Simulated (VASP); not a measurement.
# CdSe (P6_3mc) in VASP: further runs, part 2 of 2

VASP 6.6.1. Earlier steps stand in the parts before.

## Step 3: Electric field gradients, PBE

INCAR

```
PREC     = Accurate       # precision mode
ENCUT    = 400            # plane-wave cutoff, eV
EDIFF    = 1E-8           # SCF threshold, eV
ISMEAR   = -1             # smearing method
SIGMA    = 0.02           # smearing width, eV
LREAL    = False          # projectors in reciprocal space
LASPH    = True           # aspherical terms in the spheres
NELM     = 120            # most SCF steps
ALGO     = Normal         # electronic algorithm
ISIF     = 2              # what is computed and relaxed
LWAVE    = False          # write WAVECAR
LCHARG   = False          # write CHGCAR
GGA      = PE             # functional
LEFG     = True         
ISYM     = 0            
NBANDS   = 26             # bands
GGA_COMPAT= False
```

KPOINTS

```
Automatic mesh
0
Gamma
  5 5 3
```

POSCAR

```
CdSe
1.0
    4.3460853832      0.0000000000      0.0000000000
   -2.1730426916      3.7638203488      0.0000000000
    0.0000000000      0.0000000000      7.0898398800
Cd Se
2 2
Direct
    0.6666666667      0.3333333333      0.4999533600
    0.3333333333      0.6666666667      0.9999533600
    0.6666666667      0.3333333333      0.8759066400
    0.3333333333      0.6666666667      0.3759066400
```

Potentials or basis: VASP PAW PBE potentials, release 64 (Cd, Se).

Command:

```bash
cat potpaw_PBE.64/Cd/POTCAR potpaw_PBE.64/Se/POTCAR > POTCAR
mpirun -np 1 vasp_std > vasp.out
```

OUTCAR:

```text
PREC = Accurate
   ENCUT = 400
   EDIFF = 1E-8
   ISMEAR = -1
   LREAL = False
   LASPH = True
   NELM = 120
   ISIF = 2
   GGA = PE
   ISYM = 0

 ion  position               nearest neighbor table
   1  0.667  0.333  0.500-   4 2.66   4 2.66   4 2.66   3 2.67
   2  0.333  0.667  1.000-   3 2.66   3 2.66   3 2.66   4 2.67
   3  0.667  0.333  0.876-   2 2.66   2 2.66   2 2.66   1 2.67
   4  0.333  0.667  0.376-   1 2.66   1 2.66   1 2.66   2 2.67

IMPORTANT INFORMATION: All symmetrisations will be switched off!
NOSYMM: (Re-)initialisation of all symmetry stuff for point group C_1.

----------------------------------------------------------------------------------------

                                     Primitive cell

  volume of cell :     115.9748

  direct lattice vectors                    reciprocal lattice vectors
     4.346085383  0.000000000  0.000000000     0.230092120  0.132843747  0.000000000
    -2.173042692  3.763820349  0.000000000     0.000000000  0.265687495  0.000000000
     0.000000000  0.000000000  7.089839880     0.000000000  0.000000000  0.141046909

  length of vectors
     4.346085383  4.346085383  7.089839880     0.265687495  0.265687495  0.141046909

  position of ions in fractional coordinates (direct lattice)
     0.666666667  0.333333333  0.499953360
     0.333333333  0.666666667  0.999953360
     0.666666667  0.333333333  0.875906640
     0.333333333  0.666666667  0.375906640

  ion indices of the primitive-cell ions
   primitive index   ion index
                 1           1
                 2           2
                 3           3
                 4           4

----------------------------------------------------------------------------------------

 KPOINTS: Automatic mesh

Automatic generation of k-mesh.
 Grid dimensions read from file:
 generate k-points for:    5    5    3

 Generating k-lattice:

  Cartesian coordinates                     Fractional coordinates (reciprocal lattice)
     0.046018424  0.026568749  0.000000000     0.200000000 -0.000000000  0.000000000
     0.000000000  0.053137499  0.000000000     0.000000000  0.200000000  0.000000000
     0.000000000  0.000000000  0.047015636     0.000000000  0.000000000  0.333333333

  Length of vectors
     0.053137499  0.053137499  0.047015636

  Shift w.r.t. Gamma in fractional coordinates (k-lattice)
     0.000000000  0.000000000  0.000000000

 Subroutine IBZKPT returns following result:
 ===========================================

 Found     38 irreducible k-points:

 Following reciprocal coordinates:
            Coordinates               Weight
  0.000000  0.000000  0.000000      1.000000
  0.200000  0.000000  0.000000      2.000000
  0.000000  0.200000  0.000000      2.000000
 -0.200000  0.200000  0.000000      2.000000
  0.400000  0.000000  0.000000      2.000000
  0.000000  0.400000  0.000000      2.000000
[... 16 lines left out ...]
 -0.400000  0.400000  0.333333      2.000000
[... 31 lines left out ...]
   NELECT =      36.0000    total number of electrons
   NUPDOWN=      -1.0000    fix difference up-down
   EMIN   =  10.00;   EMAX   =-10.00  energy-range for DOS
   EFERMI =   0.00;   METHOD = LEGACY
   ISMEAR =    -1;   SIGMA  =   0.02  broadening in eV -4-tet -1-fermi 0-gaus
   EFERMI_NEDOS =   21; number of points for ismear=-14 and -15
   IALGO  =     38    algorithm
   IMIX   =      4    mixing-type and parameters
     AMIX     =   0.40;   BMIX     =  1.00
     AMIX_MAG =   1.60;   BMIX_MAG =  1.00
  volume/ion in A,a.u.               =      28.99       195.66
  Fermi-wavevector in a.u.,A,eV,Ry     =   1.108463  2.094691 16.717341  1.228690
  Thomas-Fermi vector in A             =   2.244990
   LORBIT       =      0    0 simple, 1 ext, 2 COOP (PROOUT), +10 PAW based schemes
   GGA     = PE    functional components
   LHFCALC =     F    Hartree Fock is set to
   AEXX    =    0.0000 exact exchange contribution
   IVDW    =     0    specifies the selected vdW correction
   LEPSILON=     F    determine dielectric tensor
   LRPA    =     F    only Hartree local field effects (RPA)
 non-spin polarized calculation
  energy-cutoff  :      400.00
  volume of cell :      115.97
 maximum number of plane-waves:      2117
   NGX = 15   NGY = 15   NGZ = 23

 number of electron      36.0000012 magnetization

 Free energy of the ion-electron system (eV)
  ---------------------------------------------------
  ext. energy  EPLUGINS =         0.00000000
  ---------------------------------------------------
  free energy    TOTEN  =       -10.95779232 eV

  energy without entropy =      -10.95779231  energy(sigma->0) =      -10.95779232

 E-fermi :   1.0211     XC(G=0):  -8.7399

 val. band max:        0.7161367214   @ k =   0.0000   0.0000   0.0000
 cond. band min:       1.3112550343   @ k =   0.0000   0.0000   0.0000
 fundamental gap:      0.5951183129
 Fermi energy:         1.0210996951

 k-point     1 :       0.0000    0.0000    0.0000
  band No.  band energies     occupation
      1     -11.7179      2.00000
      2     -11.3665      2.00000
      3      -7.1184      2.00000
      4      -7.1128      2.00000
      5      -7.1128      2.00000
      6      -7.0508      2.00000
[... 685 lines left out ...]
     25       8.4295      0.00000
     26       9.2907      0.00000

 [... further k-points ...]

------------------------ aborting loop because EDIFF is reached ----------------------------------------

  FORCE on cell =-STRESS in cart. coord.  units (eV):
  Direction    XX          YY          ZZ          XY          YZ          ZX
  --------------------------------------------------------------------------------------
  -------------------------------------------------------------------------------------
  Total        0.8523523      0.8523432      0.8131531     -0.0000071     -0.0000001      0.0000000
  in kB       11.7751417     11.7750160     11.2336097     -0.0000976     -0.0000016      0.0000001
  external PRESSURE =      11.5945891 kB  Pullay stress =       0.0000000 kB

 VOLUME and BASIS-vectors are now :
 -----------------------------------------------------------------------------
  energy-cutoff  :      400.00
  volume of cell :      115.97
      direct lattice vectors                 reciprocal lattice vectors
     4.346085383  0.000000000  0.000000000     0.230092120  0.132843747  0.000000000
    -2.173042692  3.763820349  0.000000000     0.000000000  0.265687495  0.000000000
     0.000000000  0.000000000  7.089839880     0.000000000  0.000000000  0.141046909

 POSITION                                       TOTAL-FORCE (eV/Angst)
 -----------------------------------------------------------------------------------
      2.17304      1.25461      3.54459         0.000001     -0.000001      0.009150
     -0.00000      2.50921      7.08951        -0.000001      0.000001      0.009150
      2.17304      1.25461      6.21004         0.000000     -0.000000     -0.009150
     -0.00000      2.50921      2.66512        -0.000000      0.000000     -0.009150
 -----------------------------------------------------------------------------------
    total drift:                               -0.000000     -0.000000     -0.000614

  FREE ENERGIE OF THE ION-ELECTRON SYSTEM (eV)
  ---------------------------------------------------
  free  energy   TOTEN  =       -10.9577923210 eV

  energy  without entropy=      -10.9577923125  energy(sigma->0) =      -10.95779232

 Electric field gradients (V/A^2)
---------------------------------------------------------------------
 ion       V_xx      V_yy      V_zz      V_xy      V_xz      V_yz
---------------------------------------------------------------------
   1      -1.639    -1.637     3.276     0.002    -0.000     0.000
   2      -1.639    -1.637     3.276     0.002     0.000    -0.000
   3      -1.713    -1.713     3.426    -0.001    -0.000     0.000
   4      -1.713    -1.713     3.426    -0.001     0.000    -0.000
---------------------------------------------------------------------

 Electric field gradients after diagonalization (V/A^2)
 (convention: |V_zz| > |V_xx| > |V_yy|)
----------------------------------------------------------------------
 ion       V_xx      V_yy      V_zz     asymmetry (V_yy - V_xx)/ V_zz
----------------------------------------------------------------------
   1      -1.640    -1.636     3.276       0.001
   2      -1.640    -1.636     3.276       0.001
   3      -1.714    -1.712     3.426       0.000
   4      -1.714    -1.712     3.426       0.000
----------------------------------------------------------------------

           NMR quadrupolar parameters

 Cq : quadrupolar parameter    Cq=e*Q*V_zz/h
 eta: asymmetry parameters     (V_yy - V_xx)/ V_zz
 Q  : nuclear electric quadrupole moment in mb (millibarn)
----------------------------------------------------------------------
 ion       Cq(MHz)       eta       Q (mb)
----------------------------------------------------------------------
   1       0.008       0.001       1.000
   2       0.008       0.001       1.000
   3       0.008       0.000       1.000
   4       0.008       0.000       1.000
----------------------------------------------------------------------
```

It took 66 s on 1 thread of Intel Xeon 8481C, shared host; peak memory 0.22 GiB.

What came out:

- Free energy: -10.9578 eV
- Pressure: 1.2 GPa
- Largest force: 0.009 eV/Å
- Band gap on the k mesh: 0.60 eV
- Largest electric field gradient by atom: Cd +3.3; Se +3.4 V/Å²

Forces on the atoms (eV/Å):
```
Cd   0.000  0.000  0.009
Cd   0.000  0.000  0.009
Se   0.000  0.000 -0.009
Se   0.000  0.000 -0.009
```

Electric field gradients, principal values (V/Å²):
```
atom   least  middle  greatest (by size)
1 Cd  -1.636  -1.640               3.276
2 Cd  -1.636  -1.640               3.276
3 Se  -1.712  -1.714               3.426
4 Se  -1.712  -1.714               3.426
```

Caveat: semilocal functionals underestimate gaps, and a narrow one can read as zero; without QUAD_EFG the Cq values of the log hold for a quadrupole moment of 1 mb, not for the nuclei.
